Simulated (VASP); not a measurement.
# SiO2 (C2/c) in VASP: single point with PBE

Aim: the single point of SiO2 with PBE.

Everything below comes from runs of VASP 6.6.1. Logs are shortened: lines on timing, memory, paths and dates and some standing lists are left out, and cuts for length are marked.

## 1. The cell of the first run

Symmetry: C2/c, No. 15, monoclinic system. Conventional cell: a = 10.975 Å, b = 9.122 Å, c = 5.263 Å, α = 90.00°, β = 117.10°, γ = 90.00°. Within 2.2 Å of Si (site symmetry 1) lie 4 O at 1.63 to 1.66 Å. Within 2.2 Å of O (site symmetry 2) lie 2 Si at 1.66 Å. Within 2.2 Å of O (site symmetry 1) lie 2 Si at 1.63 to 1.65 Å. O (site symmetry -1) has 2 Si at 1.64 Å within 2.2 Å.

## 2. Single point, PBE (biaxial strain in the a-b plane: +2.0 %)

INCAR reads:

```
SYSTEM = SiO2
PREC = Accurate ; ENCUT = 520
EDIFF = 1E-7 ; ISMEAR = 0
SIGMA = 0.02 ; LREAL = .False.
LASPH = .True. ; NELM = 80
ALGO = Normal ; ISIF = 2
LWAVE = .False. ; LCHARG = .False.
GGA = PE ; NBANDS = 44
```

KPOINTS reads:

```
regular mesh
0
Gamma
  6 6 6
  0 0 0
```

POSCAR reads:

```
SiO2
1.0
   -2.6961267166      4.9217342815      4.5611798115
    2.6961267166     -4.9217342815      4.5611798115
    2.5660054274      4.8504538214     -4.5611798115
Si O
4 8
Direct
    0.9274917746      0.8254659879      0.0635505147
    0.7380845269      0.1360587402      0.5635505147
    0.0725082254      0.1745340121      0.9364494853
    0.2619154731      0.8639412598      0.4364494853
    0.1289642949      0.8789642949      0.2500000000
    0.8710357051      0.1210357051      0.7500000000
    0.8053795368      0.4750812801      0.7483726259
    0.2267086542      0.0570069109      0.7516273741
    0.1946204632      0.5249187199      0.2516273741
    0.7732913458     -0.0570069109      0.2483726259
    0.0000000000      0.0000000000      0.0000000000
    0.5000000000      0.0000000000      0.5000000000
```

Potentials or basis: VASP PAW PBE potentials, release 64 (Si, O).

Run with:

```sh
> cat potpaw_PBE.64/Si/POTCAR potpaw_PBE.64/O/POTCAR > POTCAR
> mpirun -np 1 vasp_std > vasp.out
```

OUTCAR:

```text
SYSTEM = SiO2
   PREC = Accurate
   ENCUT = 520
   EDIFF = 1E-7
   ISMEAR = 0
   LREAL = .False.
   LASPH = .True.
   NELM = 80
   ISIF = 2
   GGA = PE

 ion  position               nearest neighbor table
   1  0.927  0.825  0.064-  10 1.63  11 1.64   7 1.65   5 1.66   2 3.15   2 3.15
   2  0.738  0.136  0.564-   7 1.63  12 1.64  10 1.65   6 1.66   1 3.15   1 3.15
   3  0.073  0.175  0.936-   8 1.63  11 1.64   9 1.65   6 1.66   4 3.15   4 3.15
   4  0.262  0.864  0.436-   9 1.63  12 1.64   8 1.65   5 1.66   3 3.15   3 3.15
   5  0.129  0.879  0.250-   1 1.66   4 1.66
   6  0.871  0.121  0.750-   3 1.66   2 1.66
   7  0.805  0.475  0.748-   2 1.63   1 1.65
   8  0.227  0.057  0.752-   3 1.63   4 1.65
   9  0.195  0.525  0.252-   4 1.63   3 1.65
  10  0.773  0.943  0.248-   1 1.63   2 1.65
  11  0.000  0.000  0.000-   1 1.64   3 1.64
  12  0.500  0.000  0.500-   2 1.64   4 1.64

  LATTYP: Found a base centered monoclinic cell.
 ALAT       =    10.9747503164
 B/A-ratio  =     0.8312134090
 C/A-ratio  =     0.4795202396
 COS(beta)  =    -0.4556043825

  Lattice vectors:

 A1 = (  -2.5660054274,  -4.8504538214,   4.5611798115)
 A2 = (  -2.5660054274,  -4.8504538214,  -4.5611798115)
 A3 = (   5.2621321440,  -0.0712804601,   0.0000000000)

Analysis of symmetry for initial positions (statically):
=====================================================================
 Subroutine PRICEL returns:
 Original cell was already a primitive cell.

 Routine SETGRP: Setting up the symmetry group for a
 base centered monoclinic supercell.

 Subroutine GETGRP returns: Found  4 space group operations
 (whereof  2 operations were pure point group operations)
 out of a pool of  4 trial point group operations.

The static configuration has the point symmetry S_2 .
 The point group associated with its full space group is C_2h.

Analysis of symmetry for dynamics (positions and initial velocities):
=====================================================================
 Subroutine PRICEL returns:
 Original cell was already a primitive cell.

 Routine SETGRP: Setting up the symmetry group for a
 base centered monoclinic supercell.

 Subroutine GETGRP returns: Found  4 space group operations
 (whereof  2 operations were pure point group operations)
 out of a pool of  4 trial point group operations.

The dynamic configuration has the point symmetry S_2 .
 The point group associated with its full space group is C_2h.

 Subroutine INISYM returns: Found  4 space group operations
 (whereof  2 operations are pure point group operations),
 and found     1 'primitive' translations

----------------------------------------------------------------------------------------

                                     Primitive cell

  volume of cell :     234.5052

  direct lattice vectors                    reciprocal lattice vectors
    -2.696126717  4.921734282  4.561179811     0.001386421  0.102349688  0.109620761
     2.696126717 -4.921734282  4.561179811     0.190071320  0.002530889  0.109620761
     2.566005427  4.850453821 -4.561179811     0.191457742  0.104880577  0.000000000

  length of vectors
     7.231661558  7.231661558  7.135520121     0.149980305  0.219431591  0.218302547

  position of ions in fractional coordinates (direct lattice)
     0.927491775  0.825465988  0.063550515
     0.738084527  0.136058740  0.563550515
     0.072508225  0.174534012  0.936449485
     0.261915473  0.863941260  0.436449485
     0.128964295  0.878964295  0.250000000
     0.871035705  0.121035705  0.750000000
     0.805379537  0.475081280  0.748372626
     0.226708654  0.057006911  0.751627374
     0.194620463  0.524918720  0.251627374
     0.773291346  0.942993089  0.248372626
     0.000000000  0.000000000  0.000000000
     0.500000000  1.000000000  0.500000000

  ion indices of the primitive-cell ions
   primitive index   ion index
                 1           1
                 2           2
                 3           3
                 4           4
                 5           5
                 6           6
                 7           7
                 8           8
                 9           9
                10          10
                11          11
                12          12

----------------------------------------------------------------------------------------

 KPOINTS: regular mesh

Automatic generation of k-mesh.
 Grid dimensions read from file:
 generate k-points for:    6    6    6

 Generating k-lattice:

  Cartesian coordinates                     Fractional coordinates (reciprocal lattice)
     0.000231070  0.017058281  0.018270127     0.166666667  0.000000000 -0.000000000
     0.031678553  0.000421815  0.018270127     0.000000000  0.166666667 -0.000000000
     0.031909624  0.017480096  0.000000000     0.000000000  0.000000000  0.166666667

  Length of vectors
     0.024996718  0.036571932  0.036383758

  Shift w.r.t. Gamma in fractional coordinates (k-lattice)
     0.000000000  0.000000000  0.000000000

 Subroutine IBZKPT returns following result:
 ===========================================

 Found     68 irreducible k-points:

 Following reciprocal coordinates:
            Coordinates               Weight
  0.000000  0.000000  0.000000      1.000000
  0.166667  0.000000  0.000000      4.000000
  0.333333  0.000000 -0.000000      4.000000
  0.500000  0.000000  0.000000      2.000000
 -0.000000  0.166667  0.000000      4.000000
  0.166667  0.166667  0.000000      4.000000
[... 16 lines left out ...]
  0.333333  0.000000  0.166667      4.000000
  0.500000 -0.000000  0.166667      4.000000
 [... further k-points ...]
   k-points           NKPTS =     68   k-points in BZ     NKDIM =     68   number of bands    NBANDS=     44
   number of dos      NEDOS =    301   number of ions     NIONS =     12
   total plane-waves  NPLWV = 157464
   dimension x,y,z NGX =    54 NGY =   54 NGZ =   54
   dimension x,y,z NGXF=   108 NGYF=  108 NGZF=  108
   ions per type =               4   8
   NGX,Y,Z   is equivalent  to a cutoff of  12.41, 12.41, 12.58 a.u.
   NGXF,Y,Z  is equivalent  to a cutoff of  24.83, 24.83, 25.16 a.u.
 SYSTEM =  SiO2
   PREC   = accura    normal or accurate (medium, high low for compatibility)
   ISTART =      0    job   : 0-new  1-cont  2-samecut
   ICHARG =      2    charge: 1-file 2-atom 10-const
   ISPIN  =      1    spin polarized calculation?
   LNONCOLLINEAR =      F non collinear calculations
   LSORBIT =      F    spin-orbit coupling
   LASPH  =      T    aspherical Exc in radial PAW
   ENCUT  =  520.0 eV  38.22 Ry    6.18 a.u.  13.45 13.45 13.27*2*pi/ulx,y,z
   NELM   =     80;   NELMIN=  2; NELMDL= -5     # of ELM steps
   EDIFF  = 0.1E-06   stopping-criterion for ELM
   LREAL  =      F    real-space projection
   EDIFFG = 0.1E-05   stopping-criterion for IOM
   NSW    =      0    number of steps for IOM
   IBRION =     -1    ionic relax: 0-MD 1-quasi-New 2-CG
   NFREE  =      0    steps in history (QN), initial steepest desc. (CG)
   ISIF   =      2    stress and relaxation
   ISYM   =      2    0-nonsym 1-usesym 2-fastsym
   POTIM  = 0.5000    time-step for ionic-motion
   TEBEG  =    0.0;   TEEND  =   0.0 temperature during run
   PSTRESS=    0.0 pullay stress
   NELECT =      64.0000    total number of electrons
   NUPDOWN=      -1.0000    fix difference up-down
   EMIN   =  10.00;   EMAX   =-10.00  energy-range for DOS
   EFERMI =   0.00;   METHOD = LEGACY
   ISMEAR =     0;   SIGMA  =   0.02  broadening in eV -4-tet -1-fermi 0-gaus
   EFERMI_NEDOS =   21; number of points for ismear=-14 and -15
   IALGO  =     38    algorithm
   IMIX   =      4    mixing-type and parameters
     AMIX     =   0.40;   BMIX     =  1.00
     AMIX_MAG =   1.60;   BMIX_MAG =  1.00
  volume/ion in A,a.u.               =      19.54       131.88
  Fermi-wavevector in a.u.,A,eV,Ry     =   1.061901  2.006702 15.342387  1.127634
  Thomas-Fermi vector in A             =   2.197333
   LORBIT       =      0    0 simple, 1 ext, 2 COOP (PROOUT), +10 PAW based schemes
   GGA     = PE    functional components
   LHFCALC =     F    Hartree Fock is set to
   AEXX    =    0.0000 exact exchange contribution
   IVDW    =     0    specifies the selected vdW correction
   LEPSILON=     F    determine dielectric tensor
   LRPA    =     F    only Hartree local field effects (RPA)
 non-spin polarized calculation
 Gauss-broadening in eV      SIGMA  =   0.02
  energy-cutoff  :      520.00
  volume of cell :      234.51
 maximum number of plane-waves:      6335
 NGX is ok and might be reduce to    54
   NGX = 27   NGY = 27   NGZ = 27

 number of electron      63.9999985 magnetization

 Free energy of the ion-electron system (eV)
  ---------------------------------------------------
  ext. energy  EPLUGINS =         0.00000000
  ---------------------------------------------------
  free energy    TOTEN  =       -94.67535397 eV

  energy without entropy =      -94.67535397  energy(sigma->0) =      -94.67535397

 E-fermi :  -1.7176     XC(G=0):  -6.8650

 val. band max:       -1.8381502234   @ k =   0.0000   0.0000   0.0000
 cond. band min:       3.3867473737   @ k =   0.0000   0.0000   0.0000
 fundamental gap:      5.2248975971
 Fermi energy:        -1.7176333782

 k-point     1 :       0.0000    0.0000    0.0000
  band No.  band energies     occupation
      1     -20.9598      2.00000
      2     -20.2276      2.00000
      3     -19.6873      2.00000
      4     -19.4328      2.00000
      5     -19.1315      2.00000
      6     -19.1238      2.00000
[... 36 lines left out ...]
     43       8.3185      0.00000
     44       8.4700      0.00000
[... 1040 lines left out ...]
      4     -19.4432      2.00000
      5     -19.1318      2.00000
      6     -19.1241      2.00000
[... 36 lines left out ...]
     43       8.4123      0.00000
     44       8.6048      0.00000

 [... further k-points ...]

------------------------ aborting loop because EDIFF is reached ----------------------------------------

  FORCE on cell =-STRESS in cart. coord.  units (eV):
  Direction    XX          YY          ZZ          XY          YZ          ZX
  --------------------------------------------------------------------------------------
  -------------------------------------------------------------------------------------
  Total       -4.2723771    -10.4572161     -7.4916705     -1.0976562      0.0000000      0.0000000
  in kB      -29.1895726    -71.4453952    -51.1843076     -7.4993654      0.0000000      0.0000000
  external PRESSURE =     -50.6064251 kB  Pullay stress =       0.0000000 kB

 VOLUME and BASIS-vectors are now :
 -----------------------------------------------------------------------------
  energy-cutoff  :      520.00
  volume of cell :      234.51
      direct lattice vectors                 reciprocal lattice vectors
    -2.696126717  4.921734282  4.561179811     0.001386421  0.102349688  0.109620761
     2.696126717 -4.921734282  4.561179811     0.190071320  0.002530889  0.109620761
     2.566005427  4.850453821 -4.561179811     0.191457742  0.104880577  0.000000000

 POSITION                                       TOTAL-FORCE (eV/Angst)
 -----------------------------------------------------------------------------------
     -0.11200      0.81039      7.70569        -0.126138      0.510986      0.276830
     -0.17706      5.69649      1.41667        -0.126138      0.510986     -0.276830
      2.67801      4.04006     -3.14451         0.126138     -0.510986     -0.276830
      2.74307     -0.84603      3.14451         0.126138     -0.510986      0.276830
      2.66360     -2.47869      3.45705         0.000000     -0.000000     -0.315145
     -0.09759      7.32914      1.10413         0.000000     -0.000000      0.315145
      1.02980      5.25559      2.42695         0.306886      0.278509      0.099300
      1.47114      4.48096     -2.13423        -0.306886     -0.278509      0.099300
      1.53620     -0.40513      2.13423        -0.306886     -0.278509     -0.099300
      1.09486      0.36949      6.69541         0.306886      0.278509     -0.099300
      0.00000      0.00000      0.00000         0.000000     -0.000000      0.000000
     -0.06506      4.88609      0.00000         0.000000     -0.000000      0.000000
 -----------------------------------------------------------------------------------
    total drift:                               -0.000001     -0.000003      0.000005

  FREE ENERGIE OF THE ION-ELECTRON SYSTEM (eV)
  ---------------------------------------------------
  free  energy   TOTEN  =       -94.6753539731 eV

  energy  without entropy=      -94.6753539731  energy(sigma->0) =      -94.67535397
```

Wall time 38 min (1 thread of Intel Xeon 8259CL, shared host); peak memory 0.71 GiB.

What came out:

```yaml
Free_energy: -94.6754 eV
Pressure: -5.1 GPa
Largest_force: 0.595 eV/Å
Band_gap_on_the_k_mesh: 5.22 eV
```

Forces in eV/Å, atoms in the order of the input:
```
Si  -0.126  0.511  0.277
Si  -0.126  0.511 -0.277
Si   0.126 -0.511 -0.277
Si   0.126 -0.511  0.277
O    0.000  0.000 -0.315
O    0.000  0.000  0.315
O    0.307  0.279  0.099
O   -0.307 -0.279  0.099
O   -0.307 -0.279 -0.099
O    0.307  0.279 -0.099
O    0.000  0.000  0.000
O    0.000  0.000  0.000
```

Caveat: the cell differs from its parent crystal (biaxial strain in the a-b plane: +2.0 %); the cell stands under tension. A k mesh can miss the band edges.
